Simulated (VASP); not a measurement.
# Al5Si3 in VASP: further runs

Runs on Al5Si3. Level: PBEsol. Tasks: single point.

Everything below comes from runs of VASP 6.6.1. Logs are shortened: lines on timing, memory, paths and dates and some standing lists are left out, and cuts for length are marked.

## 1. The cell of the first run

The cell holds a slab with vacuum, 16 atoms: a = 4.781 Å, b = 7.173 Å, c = 19.730 Å, α = 90.00°, β = 90.00°, γ = 109.11°.

## 2. Single point, PBEsol

INCAR

```
ALGO = Normal
EDIFF = 1E-6
ENCUT = 400
GGA = PS
GGA_COMPAT = False
ISIF = 2
ISMEAR = -1
LASPH = True
LCHARG = False
LREAL = False
LWAVE = False
NBANDS = 41
NELM = 120
NELMDL = -8
PREC = Accurate
SIGMA = 0.1
```

KPOINTS

```
k-points
0
Gamma
  3 2 1
```

POSCAR

```
Al5Si3
1.0
   -4.7813730000      0.0000000000      0.0000000000
    2.3477460000      6.7776140000      0.0000000000
    0.0000000000      0.0000000000    -19.7298600000
Si Al
6 10
Direct
    0.9097690000      0.9608720000      0.8490790000
    0.4156650000      0.0248370000      0.8573460000
    0.2789020000      0.1635510000      0.6975860000
    0.8986060000      0.5523710000      0.7987950000
    0.5477950000      0.8240180000      0.6871270000
    0.4128630000      0.5269350000      0.9132400000
    0.0476460000      0.6934690000      0.9142110000
    0.2619440000      0.1486520000      0.9778190000
    0.4289510000      0.3038470000      0.8013770000
    0.0398790000      0.8198570000      0.7745720000
    0.7779020000      0.1701170000      0.7459510000
    0.8750630000      0.2991290000      0.9268980000
    0.5615350000      0.9099760000      0.9705150000
    0.6019770000      0.6648250000      0.8027380000
    0.1479710000      0.4776570000      0.6929320000
    0.6143150000      0.4608470000      0.6854660000
```

Potentials or basis: VASP PAW PBE potentials, release 64 (Si, Al).

Run with:

```console
$ cat potpaw_PBE.64/Si/POTCAR potpaw_PBE.64/Al/POTCAR > POTCAR
$ mpirun -np 1 vasp_std > vasp.out
```

OUTCAR:

```text
EDIFF = 1E-6
   ENCUT = 400
   GGA = PS
   ISIF = 2
   ISMEAR = -1
   LASPH = True
   LREAL = False
   NELM = 120
   NELMDL = -8
   PREC = Accurate

 ion  position               nearest neighbor table
   1  0.910  0.961  0.849-  10 2.00   2 2.32  14 2.34   2 2.56   7 2.57  11 2.72  13 2.87  12 2.92
                             9 3.02   4 3.08   8 3.10
   2  0.416  0.025  0.857-   9 2.27   1 2.32  10 2.52  13 2.55   1 2.56   7 2.70   8 2.72  11 2.78
                            12 2.78  14 3.18
   3  0.279  0.164  0.698-  16 2.22   9 2.29  15 2.53  11 2.56  11 2.59  10 2.80   5 3.11
   4  0.899  0.552  0.799-  14 1.85  10 1.88   9 2.37   7 2.50  15 2.55  16 2.59  11 2.81   1 3.08
                            12 3.09  14 3.19
   5  0.548  0.824  0.687-  15 2.59  14 2.60  11 2.63  16 2.73  10 2.93  10 2.97   3 3.11
   6  0.413  0.527  0.913-   7 2.42  14 2.44  12 2.57   9 2.74  13 2.84   8 2.87   7 2.88  12 3.16

   7  0.048  0.693  0.914-   6 2.42   4 2.50   1 2.57  13 2.68  12 2.69   2 2.70   6 2.88  10 2.90
                            14 3.02   8 3.33
   8  0.262  0.149  0.978-  13 2.57  12 2.63   2 2.72   6 2.87  12 2.95   1 3.10  13 3.23   7 3.33

   9  0.429  0.304  0.801-   2 2.27   3 2.29   4 2.37  11 2.44  14 2.45  16 2.57   6 2.74  15 3.01
                             1 3.02  11 3.14  12 3.28
  10  0.040  0.820  0.775-   4 1.88   1 2.00  14 2.10   2 2.52   3 2.80   7 2.90   5 2.93   5 2.97
                            15 3.12  11 3.20  16 3.23  14 3.27
  11  0.778  0.170  0.746-   9 2.44   3 2.56  15 2.56   3 2.59   5 2.63   1 2.72  16 2.73   2 2.78
                             4 2.81   9 3.14  10 3.20
  12  0.875  0.299  0.927-   6 2.57   8 2.63   7 2.69   2 2.78  13 2.84   1 2.92   8 2.95   4 3.09
                             6 3.16   9 3.28
  13  0.562  0.910  0.971-   2 2.55   8 2.57   7 2.68  12 2.84   6 2.84   1 2.87   8 3.23
  14  0.602  0.665  0.803-   4 1.85  10 2.10   1 2.34   6 2.44   9 2.45   5 2.60  16 2.75   7 3.02
                            15 3.05   2 3.18   4 3.19  10 3.27
  15  0.148  0.478  0.693-  16 2.28  16 2.52   3 2.53   4 2.55  11 2.56   5 2.59   9 3.01  14 3.05
                            10 3.12
  16  0.614  0.461  0.685-   3 2.22  15 2.28  15 2.52   9 2.57   4 2.59   5 2.73  11 2.73  14 2.75
                            10 3.23

  LATTYP: Found a simple monoclinic cell.
 ALAT       =     4.7813730000
 B/A-ratio  =     4.1264005130
 C/A-ratio  =     1.5001388782
 COS(beta)  =    -0.3273158363

  Lattice vectors:

 A1 = (  -4.7813730000,   0.0000000000,   0.0000000000)
 A2 = (   0.0000000000,   0.0000000000,  19.7298600000)
 A3 = (   2.3477460000,   6.7776140000,   0.0000000000)

Analysis of symmetry for initial positions (statically):
=====================================================================
 Subroutine PRICEL returns:
 Original cell was already a primitive cell.

 Routine SETGRP: Setting up the symmetry group for a
 simple monoclinic supercell.

 Subroutine GETGRP returns: Found  1 space group operations
 (whereof  1 operations were pure point group operations)
 out of a pool of  4 trial point group operations.

The static configuration has the point symmetry C_1 .

Analysis of symmetry for dynamics (positions and initial velocities):
=====================================================================
 Subroutine PRICEL returns:
 Original cell was already a primitive cell.

 Routine SETGRP: Setting up the symmetry group for a
 simple monoclinic supercell.

 Subroutine GETGRP returns: Found  1 space group operations
 (whereof  1 operations were pure point group operations)
 out of a pool of  4 trial point group operations.

The dynamic configuration has the point symmetry C_1 .

 Subroutine INISYM returns: Found  1 space group operations
 (whereof  1 operations are pure point group operations),
 and found     1 'primitive' translations

----------------------------------------------------------------------------------------

                                     Primitive cell

  volume of cell :     639.3718

  direct lattice vectors                    reciprocal lattice vectors
    -4.781373000  0.000000000  0.000000000    -0.209144946  0.072447208  0.000000000
     2.347746000  6.777614000  0.000000000     0.000000000  0.147544549  0.000000000
     0.000000000  0.000000000-19.729860000     0.000000000  0.000000000 -0.050684597

  length of vectors
     4.781373000  7.172723528 19.729860000     0.221337314  0.147544549  0.050684597

  position of ions in fractional coordinates (direct lattice)
     0.909769000  0.960872000  0.849079000
     0.415665000  0.024837000  0.857346000
     0.278902000  0.163551000  0.697586000
     0.898606000  0.552371000  0.798795000
     0.547795000  0.824018000  0.687127000
     0.412863000  0.526935000  0.913240000
[... 8 lines left out ...]
     0.147971000  0.477657000  0.692932000
     0.614315000  0.460847000  0.685466000

  ion indices of the primitive-cell ions
   primitive index   ion index
                 1           1
                 2           2
                 3           3
                 4           4
                 5           5
                 6           6
[... 8 lines left out ...]
                15          15
                16          16

----------------------------------------------------------------------------------------

 KPOINTS: k-points

Automatic generation of k-mesh.
 Grid dimensions read from file:
 generate k-points for:    3    2    1

 Generating k-lattice:

  Cartesian coordinates                     Fractional coordinates (reciprocal lattice)
    -0.069714982  0.024149069  0.000000000     0.333333333  0.000000000  0.000000000
     0.000000000  0.073772274  0.000000000     0.000000000  0.500000000  0.000000000
     0.000000000  0.000000000 -0.050684597     0.000000000  0.000000000  1.000000000

  Length of vectors
     0.073779105  0.073772274  0.050684597

  Shift w.r.t. Gamma in fractional coordinates (k-lattice)
     0.000000000  0.000000000  0.000000000

 Subroutine IBZKPT returns following result:
 ===========================================

 Found      4 irreducible k-points:

 Following reciprocal coordinates:
            Coordinates               Weight
  0.000000  0.000000  0.000000      1.000000
  0.333333  0.000000  0.000000      2.000000
  0.000000  0.500000  0.000000      1.000000
  0.333333  0.500000  0.000000      2.000000
   k-points           NKPTS =      4   k-points in BZ     NKDIM =      4   number of bands    NBANDS=     41
   number of dos      NEDOS =    301   number of ions     NIONS =     16
   total plane-waves  NPLWV = 215040
   dimension x,y,z NGX =    32 NGY =   48 NGZ =  140
   dimension x,y,z NGXF=    64 NGYF=   96 NGZF=  280
   ions per type =               6  10
   NGX,Y,Z   is equivalent  to a cutoff of  11.13, 11.13, 11.80 a.u.
   NGXF,Y,Z  is equivalent  to a cutoff of  22.25, 22.25, 23.59 a.u.
 SYSTEM =  unknown system
   PREC   = accura    normal or accurate (medium, high low for compatibility)
   ISTART =      0    job   : 0-new  1-cont  2-samecut
   ICHARG =      2    charge: 1-file 2-atom 10-const
   ISPIN  =      1    spin polarized calculation?
   LNONCOLLINEAR =      F non collinear calculations
   LSORBIT =      F    spin-orbit coupling
   LASPH  =      T    aspherical Exc in radial PAW
   ENCUT  =  400.0 eV  29.40 Ry    5.42 a.u.   7.80 11.70 32.17*2*pi/ulx,y,z
   NELM   =    120;   NELMIN=  2; NELMDL= -8     # of ELM steps
   EDIFF  = 0.1E-05   stopping-criterion for ELM
   LREAL  =      F    real-space projection
   EDIFFG = 0.1E-04   stopping-criterion for IOM
   NSW    =      0    number of steps for IOM
   IBRION =     -1    ionic relax: 0-MD 1-quasi-New 2-CG
   NFREE  =      0    steps in history (QN), initial steepest desc. (CG)
   ISIF   =      2    stress and relaxation
   ISYM   =      2    0-nonsym 1-usesym 2-fastsym
   POTIM  = 0.5000    time-step for ionic-motion
   TEBEG  =    0.0;   TEEND  =   0.0 temperature during run
   PSTRESS=    0.0 pullay stress
   NELECT =      54.0000    total number of electrons
   NUPDOWN=      -1.0000    fix difference up-down
   EMIN   =  10.00;   EMAX   =-10.00  energy-range for DOS
   EFERMI =   0.00;   METHOD = LEGACY
   ISMEAR =    -1;   SIGMA  =   0.10  broadening in eV -4-tet -1-fermi 0-gaus
   EFERMI_NEDOS =   21; number of points for ismear=-14 and -15
   IALGO  =     38    algorithm
   IMIX   =      4    mixing-type and parameters
     AMIX     =   0.40;   BMIX     =  1.00
     AMIX_MAG =   1.60;   BMIX_MAG =  1.00
  volume/ion in A,a.u.               =      39.96       269.67
  Fermi-wavevector in a.u.,A,eV,Ry     =   0.718271  1.357335  7.019423  0.515913
  Thomas-Fermi vector in A             =   1.807166
   LORBIT       =      0    0 simple, 1 ext, 2 COOP (PROOUT), +10 PAW based schemes
   GGA     = PS    functional components
   LHFCALC =     F    Hartree Fock is set to
   AEXX    =    0.0000 exact exchange contribution
   IVDW    =     0    specifies the selected vdW correction
   LEPSILON=     F    determine dielectric tensor
   LRPA    =     F    only Hartree local field effects (RPA)
 non-spin polarized calculation
  energy-cutoff  :      400.00
  volume of cell :      639.37
 maximum number of plane-waves:     11627
 NGX is ok and might be reduce to    32
   NGX = 15   NGY = 23   NGZ = 65

 number of electron      53.9999999 magnetization

 Free energy of the ion-electron system (eV)
  ---------------------------------------------------
  ext. energy  EPLUGINS =         0.00000000
  ---------------------------------------------------
  free energy    TOTEN  =       -57.80192774 eV

  energy without entropy =      -57.54840803  energy(sigma->0) =      -57.67516788

 E-fermi :   0.7301     XC(G=0):  -4.8862

 val. band max:        0.6402580910   @ k =   0.0000   0.0000   0.0000
 cond. band min:       0.7363668448   @ k =   0.0000   0.5000   0.0000
 fundamental gap:      0.0961087538
 Fermi energy:         0.7300736797

 k-point     1 :       0.0000    0.0000    0.0000
  band No.  band energies     occupation
      1     -12.5541      2.00000
      2     -10.4601      2.00000
      3      -9.8236      2.00000
      4      -8.9374      2.00000
      5      -7.5127      2.00000
      6      -7.1731      2.00000
[... 31 lines left out ...]
     38       3.1790      0.00000
     39       3.2060      0.00000
[... 124 lines left out ...]
     38       3.8954      0.00000
     39       4.2378      0.00000
 [bands above 39 left out]

------------------------ aborting loop because EDIFF is reached ----------------------------------------

  FORCE on cell =-STRESS in cart. coord.  units (eV):
  Direction    XX          YY          ZZ          XY          YZ          ZX
  --------------------------------------------------------------------------------------
  -------------------------------------------------------------------------------------
  Total       47.0986502     41.3620690     21.8237414      6.4897490      2.2124870     -6.7956260
  in kB      118.0227104    103.6476304     54.6872808     16.2624143      5.5441867    -17.0288999
  external PRESSURE =      92.1192072 kB  Pullay stress =       0.0000000 kB

 VOLUME and BASIS-vectors are now :
 -----------------------------------------------------------------------------
  energy-cutoff  :      400.00
  volume of cell :      639.37
      direct lattice vectors                 reciprocal lattice vectors
    -4.781373000  0.000000000  0.000000000    -0.209144946  0.072447208  0.000000000
     2.347746000  6.777614000  0.000000000     0.000000000  0.147544549  0.000000000
     0.000000000  0.000000000-19.729860000     0.000000000  0.000000000 -0.050684597

 POSITION                                       TOTAL-FORCE (eV/Angst)
 -----------------------------------------------------------------------------------
     -2.09406      6.51242    -16.75221         4.240872      5.194600     -5.853970
     -1.92914      0.16834    -16.91532        -1.658356     -1.192159     -0.706438
     -0.94956      1.10849    -13.76327         1.501102     -3.162140      1.891941
     -2.99974      3.74376    -15.76011       -11.545749    -15.920117     -2.149736
     -0.68463      5.58488    -13.55692         0.046724      0.027696      0.058873
     -0.73694      3.57136    -18.01810        -0.971136     -0.686458     -1.174278
[... 8 lines left out ...]
      0.41391      3.23737    -13.67145         1.998678      1.152083      0.272219
     -1.85532      3.12344    -13.52415        -3.287410      2.509700      1.555588
 -----------------------------------------------------------------------------------
    total drift:                                0.000065     -0.000038      0.000149

  FREE ENERGIE OF THE ION-ELECTRON SYSTEM (eV)
  ---------------------------------------------------
  free  energy   TOTEN  =       -57.8019277368 eV

  energy  without entropy=      -57.5484080283  energy(sigma->0) =      -57.67516788
```

Wall time 5.2 min (1 thread of Intel Xeon 8259CL, shared host); peak memory 0.5 GiB.

Results:

```
Free energy            : -57.8019 eV
Largest force          : 19.783 eV/Å
Band gap on the k mesh : zero (bands 27 and 28 overlap by 0.47 eV)
```

Forces on the atoms (eV/Å):
```
Si    4.241   5.195  -5.854
Si   -1.658  -1.192  -0.706
Si    1.501  -3.162   1.892
Si  -11.546 -15.920  -2.150
Si    0.047   0.028   0.059
Si   -0.971  -0.686  -1.174
Al    1.172   0.589  -0.744
Al    0.244   0.000   0.263
Al    2.192   0.711  -2.298
Al   -7.354   9.184   9.842
Al   -1.141  -1.320  -0.333
Al    0.633  -0.303   0.407
Al   -1.332  -0.158  -0.116
Al   15.261   3.373  -0.915
Al    1.999   1.152   0.272
Al   -3.287   2.510   1.556
```

Caveat: the k points lie up to 0.46 Å⁻¹ apart; there is no dipole correction, which matters where the two faces differ; the PAW data sets were made with another functional, which shifts forces and pressure a little.

(Continued in part 2 of 2.)

The gap in the log of VASP goes by the Fermi energy; the results here count the filled bands.